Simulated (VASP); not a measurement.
Here is a VASP 6.6.1 calculation.

INCAR

```
SYSTEM = WC
PREC     = Accurate       ! precision mode
ENCUT    = 600            ! plane-wave cutoff, eV
EDIFF    = 1E-7           ! SCF threshold, eV
ISMEAR   = 0              ! smearing method
SIGMA    = 0.05           ! smearing width, eV
LREAL    = .False.        ! projectors in reciprocal space
LASPH    = .True.         ! aspherical terms in the spheres
NELM     = 120            ! most SCF steps
ALGO     = Normal         ! electronic algorithm
ISIF     = 4              ! what is computed and relaxed
LWAVE    = .False.        ! write WAVECAR
LCHARG   = .False.        ! write CHGCAR
GGA      = CA             ! functional
IBRION   = 2              ! ionic algorithm
NSW      = 60             ! ionic steps
EDIFFG   = -0.01          ! ionic threshold
GGA_COMPAT= .False.      
NELMIN   = 4
```

The input KPOINTS:

```
regular mesh
0
Gamma
  10 10 8
  0 0 0
```

Contents of POSCAR:

```
WC
1.0
    2.9043902475      0.0000000000      0.0000000000
   -1.4521951238      2.5152757368      0.0000000000
    0.0000000000      0.0000000000      2.8282342379
W C
1 1
Direct
    0.0000000000      0.0000000000      0.0000000000
    0.6666666667      0.3333333333      0.5000000000
```

Potentials or basis: VASP PAW LDA potentials, release 64 (W_sv, C).

Command:

```bash
$ cat potpaw_LDA.64/W_sv/POTCAR potpaw_LDA.64/C/POTCAR > POTCAR
$ mpirun -np 1 vasp_std > vasp.out
```

Q: Estimate the band gap on the k mesh.

A: Zero (bands 9 and 10 overlap by 1.20 eV).

Final structure:
```cif
data_structure
_symmetry_space_group_name_H-M 'P 1'
_symmetry_Int_Tables_number 1
_cell_length_a 2.9055
_cell_length_b 2.9055
_cell_length_c 2.8261
_cell_angle_alpha 90.000
_cell_angle_beta 90.000
_cell_angle_gamma 120.000
_cell_volume 20.66
loop_
_atom_site_label
_atom_site_type_symbol
_atom_site_fract_x
_atom_site_fract_y
_atom_site_fract_z
_atom_site_occupancy
W1 W 0.00000 0.00000 0.00000 1
C1 C 0.66667 0.33333 0.50000 1
```

Caveat: spin-orbit coupling is left out, which moves the levels of the heavy elements.

Cost: the LDA cell relaxation behind this (2 atoms in its input) took 14 s of wall time on one MPI rank of Intel Xeon 8481C. The host was shared, so the time is rough.
